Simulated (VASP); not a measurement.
# Ti4W (R-3m) in VASP: single point with PBE

Aim: the single point of Ti4W with PBE.

Everything below comes from runs of VASP 6.6.1. Logs are shortened: lines on timing, memory, paths and dates and some standing lists are left out, and cuts for length are marked.

## (1) The cell of the first run

The structure is trigonal, space group R-3m (No. 166). The conventional cell has a = 4.586 Å, b = 4.586 Å, c = 13.882 Å, α = 90.00°, β = 90.00°, γ = 120.00°. Within 3.4 Å of Ti (site symmetry 3m) lie 4 W at 2.55 to 3.36 Å and 10 Ti at 2.69 to 3.13 Å. Within 3.7 Å of Ti (site symmetry 3m) lie 3 W at 2.79 Å and 11 Ti at 2.85 to 3.19 Å. Within 3.4 Å of W (site symmetry -3m) lie 14 Ti at 2.55 to 3.36 Å.

## (2) Single point, PBE

INCAR

```
SYSTEM = Ti4W
ALGO = Fast
EDIFF = 1E-6
ENCUT = 520
GGA = PE
ISIF = 2
ISMEAR = 0
LASPH = .True.
LCHARG = .False.
LREAL = .False.
LWAVE = .False.
NBANDS = 39
NELM = 100
PREC = Accurate
SIGMA = 0.1
```

KPOINTS

```
k-points
0
Gamma
  12 12 12
  0 0 0
```

POSCAR

```
Ti4W
1.0
    2.2930757713      1.3239079139      4.6272773455
   -2.2930757713      1.3239079139      4.6272773455
    0.0000000000     -2.6478158277      4.6272773455
Ti W
4 1
Direct
    0.8162477259      0.8162477259      0.8162477259
    0.3971991026      0.3971991026      0.3971991026
    0.6028008974      0.6028008974      0.6028008974
    0.1837522741      0.1837522741      0.1837522741
    0.0000000000      0.0000000000      0.0000000000
```

Potentials or basis: VASP PAW PBE potentials, release 64 (Ti_sv, W_sv).

On the command line:

```
cat potpaw_PBE.64/Ti_sv/POTCAR potpaw_PBE.64/W_sv/POTCAR > POTCAR
mpirun -np 1 vasp_std > vasp.out
```

OUTCAR:

```text
SYSTEM = Ti4W
   EDIFF = 1E-6
   ENCUT = 520
   GGA = PE
   ISIF = 2
   ISMEAR = 0
   LASPH = .True.
   LREAL = .False.
   NELM = 100
   PREC = Accurate

 ion  position               nearest neighbor table
   1  0.816  0.816  0.816-   5 2.55   4 2.69   4 2.69   4 2.69   2 2.90   2 2.90   2 2.90
   2  0.397  0.397  0.397-   5 2.79   5 2.79   5 2.79   3 2.85   1 2.90   1 2.90   1 2.90
   3  0.603  0.603  0.603-   5 2.79   5 2.79   5 2.79   2 2.85   4 2.90   4 2.90   4 2.90
   4  0.184  0.184  0.184-   5 2.55   1 2.69   1 2.69   1 2.69   3 2.90   3 2.90   3 2.90
   5  0.000  0.000  0.000-   1 2.55   4 2.55   3 2.79   3 2.79   2 2.79   2 2.79   3 2.79   2 2.79

  LATTYP: Found a trigonal (rhomboedric) cell.
 ALAT       =     5.3312873014
 COS(alpha) =     0.6299992260

  Lattice vectors:

 A1 = (   2.2930757713,   1.3239079139,   4.6272773455)
 A2 = (  -2.2930757713,   1.3239079139,   4.6272773455)
 A3 = (   0.0000000000,  -2.6478158277,   4.6272773455)

Analysis of symmetry for initial positions (statically):
=====================================================================
 Subroutine PRICEL returns:
 Original cell was already a primitive cell.

 Routine SETGRP: Setting up the symmetry group for a
 trigonal (rhombohedral) supercell.

 Subroutine GETGRP returns: Found 12 space group operations
 (whereof 12 operations were pure point group operations)
 out of a pool of 12 trial point group operations.

The static configuration has the point symmetry D_3d.

Analysis of symmetry for dynamics (positions and initial velocities):
=====================================================================
 Subroutine PRICEL returns:
 Original cell was already a primitive cell.

 Routine SETGRP: Setting up the symmetry group for a
 trigonal (rhombohedral) supercell.

 Subroutine GETGRP returns: Found 12 space group operations
 (whereof 12 operations were pure point group operations)
 out of a pool of 12 trial point group operations.

The dynamic configuration has the point symmetry D_3d.

 Subroutine INISYM returns: Found 12 space group operations
 (whereof 12 operations are pure point group operations),
 and found     1 'primitive' translations

----------------------------------------------------------------------------------------

                                     Primitive cell

  volume of cell :      84.2855

  direct lattice vectors                    reciprocal lattice vectors
     2.293075771  1.323907914  4.627277345     0.218047745  0.125889924  0.072036601
    -2.293075771  1.323907914  4.627277345    -0.218047745  0.125889924  0.072036601
     0.000000000 -2.647815828  4.627277345     0.000000000 -0.251779848  0.072036601

  length of vectors
     5.331287301  5.331287301  5.331287301     0.261882347  0.261882347  0.261882347

  position of ions in fractional coordinates (direct lattice)
     0.816247726  0.816247726  0.816247726
     0.397199103  0.397199103  0.397199103
     0.602800897  0.602800897  0.602800897
     0.183752274  0.183752274  0.183752274
     0.000000000  0.000000000  0.000000000

  ion indices of the primitive-cell ions
   primitive index   ion index
                 1           1
                 2           2
                 3           3
                 4           4
                 5           5

----------------------------------------------------------------------------------------

 KPOINTS: k-points

Automatic generation of k-mesh.
 Grid dimensions read from file:
 generate k-points for:   12   12   12

 Generating k-lattice:

  Cartesian coordinates                     Fractional coordinates (reciprocal lattice)
     0.018170645  0.010490827  0.006003050     0.083333333 -0.000000000  0.000000000
    -0.018170645  0.010490827  0.006003050    -0.000000000  0.083333333  0.000000000
     0.000000000 -0.020981654  0.006003050     0.000000000  0.000000000  0.083333333

  Length of vectors
     0.021823529  0.021823529  0.021823529

  Shift w.r.t. Gamma in fractional coordinates (k-lattice)
     0.000000000  0.000000000  0.000000000

 Subroutine IBZKPT returns following result:
 ===========================================

 Found    189 irreducible k-points:

 Following reciprocal coordinates:
            Coordinates               Weight
  0.000000  0.000000  0.000000      1.000000
  0.083333  0.000000  0.000000      6.000000
  0.166667  0.000000  0.000000      6.000000
  0.250000  0.000000  0.000000      6.000000
  0.333333  0.000000  0.000000      6.000000
  0.416667  0.000000  0.000000      6.000000
[... 16 lines left out ...]
  0.500000  0.166667  0.000000     12.000000
 -0.416667  0.166667 -0.000000     12.000000
 [... further k-points ...]
   k-points           NKPTS =    189   k-points in BZ     NKDIM =    189   number of bands    NBANDS=     39
   number of dos      NEDOS =    301   number of ions     NIONS =      5
   total plane-waves  NPLWV =  64000
   dimension x,y,z NGX =    40 NGY =   40 NGZ =   40
   dimension x,y,z NGXF=    80 NGYF=   80 NGZF=   80
   ions per type =               4   1
   NGX,Y,Z   is equivalent  to a cutoff of  12.47, 12.47, 12.47 a.u.
   NGXF,Y,Z  is equivalent  to a cutoff of  24.95, 24.95, 24.95 a.u.
 SYSTEM =  Ti4W
   PREC   = accura    normal or accurate (medium, high low for compatibility)
   ISTART =      0    job   : 0-new  1-cont  2-samecut
   ICHARG =      2    charge: 1-file 2-atom 10-const
   ISPIN  =      1    spin polarized calculation?
   LNONCOLLINEAR =      F non collinear calculations
   LSORBIT =      F    spin-orbit coupling
   LASPH  =      T    aspherical Exc in radial PAW
   ENCUT  =  520.0 eV  38.22 Ry    6.18 a.u.   9.91  9.91  9.91*2*pi/ulx,y,z
   NELM   =    100;   NELMIN=  2; NELMDL= -5     # of ELM steps
   EDIFF  = 0.1E-05   stopping-criterion for ELM
   LREAL  =      F    real-space projection
   EDIFFG = 0.1E-04   stopping-criterion for IOM
   NSW    =      0    number of steps for IOM
   IBRION =     -1    ionic relax: 0-MD 1-quasi-New 2-CG
   NFREE  =      0    steps in history (QN), initial steepest desc. (CG)
   ISIF   =      2    stress and relaxation
   ISYM   =      2    0-nonsym 1-usesym 2-fastsym
   POTIM  = 0.5000    time-step for ionic-motion
   TEBEG  =    0.0;   TEEND  =   0.0 temperature during run
   PSTRESS=    0.0 pullay stress
   NELECT =      62.0000    total number of electrons
   NUPDOWN=      -1.0000    fix difference up-down
   EMIN   =  10.00;   EMAX   =-10.00  energy-range for DOS
   EFERMI =   0.00;   METHOD = LEGACY
   ISMEAR =     0;   SIGMA  =   0.10  broadening in eV -4-tet -1-fermi 0-gaus
   EFERMI_NEDOS =   21; number of points for ismear=-14 and -15
   IALGO  =     68    algorithm
   IMIX   =      4    mixing-type and parameters
     AMIX     =   0.40;   BMIX     =  1.00
     AMIX_MAG =   1.60;   BMIX_MAG =  1.00
  volume/ion in A,a.u.               =      16.86       113.76
  Fermi-wavevector in a.u.,A,eV,Ry     =   1.477818  2.792672 29.714406  2.183947
  Thomas-Fermi vector in A             =   2.592176
   LORBIT       =      0    0 simple, 1 ext, 2 COOP (PROOUT), +10 PAW based schemes
   GGA     = PE    functional components
   LHFCALC =     F    Hartree Fock is set to
   AEXX    =    0.0000 exact exchange contribution
   IVDW    =     0    specifies the selected vdW correction
   LEPSILON=     F    determine dielectric tensor
   LRPA    =     F    only Hartree local field effects (RPA)
 non-spin polarized calculation
 RMM-DIIS sequential band-by-band and
 Gauss-broadening in eV      SIGMA  =   0.10
  energy-cutoff  :      520.00
  volume of cell :       84.29
 maximum number of plane-waves:      2304
   NGX = 19   NGY = 19   NGZ = 19

 number of electron      61.9999999 magnetization

 Free energy of the ion-electron system (eV)
  ---------------------------------------------------
  ext. energy  EPLUGINS =         0.00000000
  ---------------------------------------------------
  free energy    TOTEN  =       -44.12451759 eV

  energy without entropy =      -44.08828891  energy(sigma->0) =      -44.10640325

 E-fermi :   8.5737     XC(G=0): -11.9553

 val. band max:        8.5727501510   @ k =  -0.2500   0.3333   0.2500
 cond. band min:       8.5758455192   @ k =   0.4167   0.2500   0.0833
 fundamental gap:      0.0030953682
 Fermi energy:         8.5737142794

 k-point     1 :       0.0000    0.0000    0.0000
  band No.  band energies     occupation
      1     -64.2347      2.00000
      2     -47.9044      2.00000
      3     -47.8375      2.00000
      4     -47.7667      2.00000
      5     -47.6441      2.00000
      6     -28.5556      2.00000
[... 31 lines left out ...]
     38      10.9066      0.00000
     39      11.4776      0.00000

 k-point     2 :       0.0833    0.0000    0.0000
  band No.  band energies     occupation
      1     -64.2347      2.00000
      2     -47.9027      2.00000
      3     -47.8379      2.00000
      4     -47.7659      2.00000
      5     -47.6463      2.00000
      6     -28.5556      2.00000
[... 31 lines left out ...]
     38      10.7998      0.00000
     39      11.4837      0.00000

 k-point     3 :       0.1667    0.0000    0.0000
  band No.  band energies     occupation
      1     -64.2347      2.00000
      2     -47.8982      2.00000
      3     -47.8388      2.00000
      4     -47.7632      2.00000
      5     -47.6528      2.00000
      6     -28.5557      2.00000
[... 31 lines left out ...]
     38      10.5129      0.00000
     39      11.6564      0.00000

 k-point     4 :       0.2500    0.0000    0.0000
  band No.  band energies     occupation
      1     -64.2347      2.00000
      2     -47.8918      2.00000
      3     -47.8402      2.00000
      4     -47.7586      2.00000
      5     -47.6628      2.00000
      6     -28.5559      2.00000
[... 31 lines left out ...]
     38      10.6283      0.00000
     39      11.5145      0.00000
[... 754 lines left out ...]
     38      11.1094      0.00000
     39      11.2251      0.00000

 k-point    23 :       0.5000    0.1667    0.0000
  band No.  band energies     occupation
      1     -64.2346      2.00000
      2     -47.8767      2.00000
      3     -47.8453      2.00000
      4     -47.7403      2.00000
      5     -47.6919      2.00000
      6     -28.5549      2.00000
[... 31 lines left out ...]
     38      11.0125      0.00000
     39      11.1650      0.00000

 k-point    24 :      -0.4167    0.1667   -0.0000
  band No.  band energies     occupation
      1     -64.2346      2.00000
      2     -47.8762      2.00000
      3     -47.8451      2.00000
      4     -47.7349      2.00000
      5     -47.6982      2.00000
      6     -28.5555      2.00000
[... 31 lines left out ...]
     38      10.9655      0.00000
     39      11.2283      0.00000

 [... further k-points ...]

------------------------ aborting loop because EDIFF is reached ----------------------------------------

  FORCE on cell =-STRESS in cart. coord.  units (eV):
  Direction    XX          YY          ZZ          XY          YZ          ZX
  --------------------------------------------------------------------------------------
  -------------------------------------------------------------------------------------
  Total       -0.0929877     -0.0929877      0.0163621      0.0000000      0.0000000      0.0000000
  in kB       -1.7675966     -1.7675966      0.3110255      0.0000000      0.0000000      0.0000000
  external PRESSURE =      -1.0747226 kB  Pullay stress =       0.0000000 kB

 VOLUME and BASIS-vectors are now :
 -----------------------------------------------------------------------------
  energy-cutoff  :      520.00
  volume of cell :       84.29
      direct lattice vectors                 reciprocal lattice vectors
     2.293075771  1.323907914  4.627277345     0.218047745  0.125889924  0.072036601
    -2.293075771  1.323907914  4.627277345    -0.218047745  0.125889924  0.072036601
     0.000000000 -2.647815828  4.627277345     0.000000000 -0.251779848  0.072036601

 POSITION                                       TOTAL-FORCE (eV/Angst)
 -----------------------------------------------------------------------------------
      0.00000      0.00000     11.33101         0.000000     -0.000000     -0.027477
      0.00000      0.00000      5.51385         0.000000      0.000000      0.005314
      0.00000      0.00000      8.36798         0.000000     -0.000000     -0.005314
      0.00000      0.00000      2.55082         0.000000      0.000000      0.027477
      0.00000      0.00000      0.00000         0.000000     -0.000000     -0.000000
 -----------------------------------------------------------------------------------
    total drift:                               -0.000000      0.000000     -0.000000

  FREE ENERGIE OF THE ION-ELECTRON SYSTEM (eV)
  ---------------------------------------------------
  free  energy   TOTEN  =       -44.1245175869 eV

  energy  without entropy=      -44.0882889094  energy(sigma->0) =      -44.10640325
```

Run time: 48 min. Hardware: 1 thread of Intel Xeon Platinum 8259CL at 2.50GHz (Skylake/Cascade Lake), shared host; peak memory 0.62 GiB.

What came out:

* Free energy: -44.1245 eV
* Pressure: -0.1 GPa
* Largest force: 0.027 eV/Å
* Band gap on the k mesh: zero (bands 31 and 32 overlap by 0.86 eV)

Forces in eV/Å, atoms in the order of the input:
```
Ti   0.000  0.000 -0.027
Ti   0.000  0.000  0.005
Ti   0.000  0.000 -0.005
Ti   0.000  0.000  0.027
W    0.000  0.000  0.000
```

Levels at points of the mesh, in eV from the Fermi level:
| k point | band 28 | band 29 | band 30 | band 31 | band 32 | band 33 | band 34 | band 35 |
| --- | --- | --- | --- | --- | --- | --- | --- | --- |
| (0.00, 0.00, 0.00) | -1.11 | -0.93 | -0.93 | -0.65 | -0.64 | 1.14 | 1.14 | 1.14 |
| (0.50, 0.00, 0.00) | -0.85 | -0.68 | -0.29 | -0.28 | 0.05 | 0.32 | 0.87 | 1.21 |
| (0.50, 0.50, 0.00) | -0.84 | -0.56 | -0.28 | -0.07 | 0.03 | 0.58 | 1.28 | 1.44 |
| (0.50, 0.50, 0.50) | -1.04 | -0.44 | -0.44 | -0.35 | -0.35 | 0.63 | 0.63 | 2.36 |

Caveat: spin-orbit coupling is left out, which moves the levels of the heavy elements.
